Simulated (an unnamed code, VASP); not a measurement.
**H3CCl: VASP beside the unnamed code**

```
C Cl H
1.0
     8.71713    0.00000    0.00000
     0.00000    8.71713    0.00000
     0.00000    0.00000    8.71713
C Cl H
8 8 24
Cartesian
  0.2551 4.3323 0.2367
  2.1554 7.2492 6.4395
  6.1684 8.6431 4.7595
  3.4428 2.9296 8.1675
  5.6869 3.9614 5.6022
  4.4553 4.5370 2.1739
  2.7549 1.6771 4.9535
  0.8049 7.8313 1.3084
  0.7646 3.6223 1.7861
  2.6019 5.5254 6.4468
  5.6462 9.0191 6.4125
  3.1260 1.2459 8.6253
  6.2835 5.2874 6.6192
  6.0187 3.6793 2.0517
  2.8291 0.6315 3.5117
  2.3856 7.0554 1.1522
  -0.7857 4.6778 0.3477
  0.9485 5.1630 -0.0162
  0.3075 3.5497 -0.5448
  2.8569 7.7902 7.0961
  2.2307 7.6313 5.4054
  1.1216 7.3347 6.8201
  6.1316 9.5636 4.1584
  7.1881 8.2401 4.7973
  5.4752 7.9002 4.3460
  2.8130 3.5812 8.7896
  4.5107 3.1435 8.3357
  3.1859 3.0671 7.1095
  4.5997 4.0707 5.5162
  6.1542 4.0248 4.6118
  5.9247 2.9987 6.0720
  4.3814 5.2445 1.3352
  3.6250 3.8025 2.1193
  4.4269 5.0835 3.1324
  2.1385 1.1846 5.7333
  3.7820 1.7928 5.3341
  2.3128 2.6543 4.6683
  0.8677 8.8228 0.8377
  0.0551 7.1965 0.8154
  0.5808 7.9396 2.3776
```

Alike in both runs: functional LDA; k mesh 1 × 1 × 1; occupations fermi-dirac, width 0.02 eV; no spin polarisation.

The unnamed code relaxed the structure, and its values are those at the end. VASP's run is a single point on that final structure, the one shown.

|  | VASP | unnamed code |
| --- | --- | --- |
| version | VASP 6.6.1 | unnamed code |
| potentials or method | VASP PAW LDA potentials, release 64 (C_h, Cl, H_h) | scalar-relativistic, plane waves, PAW |
| plane-wave cutoff (eV) | 1000 | 420 |
| valence electrons in the cell | 112 | 112 |

|  | VASP | unnamed code | unnamed code less VASP |
| --- | --- | --- | --- |
| rms of the force components (eV/Å) | 0.105 | 0.096 | -0.0090 |

LDA's correlation is that of Perdew and Zunger in VASP and of Perdew and Wang (1992) in the unnamed code.

Cost of the runs:

- unnamed code: 27 s of wall time on 1 thread of an Intel Xeon Platinum 8488C (Sapphire Rapids), started by `dft run input.yaml --threads 1 --pin off --max-ram 3072MiB --backend cpu --events-out ev --progress --plain --runs-dir out`.

Each time is that of a single run on a host shared with other jobs, which can slow it. The unnamed code's time covers its whole relaxation, of 11 steps. The unnamed code was a development build.
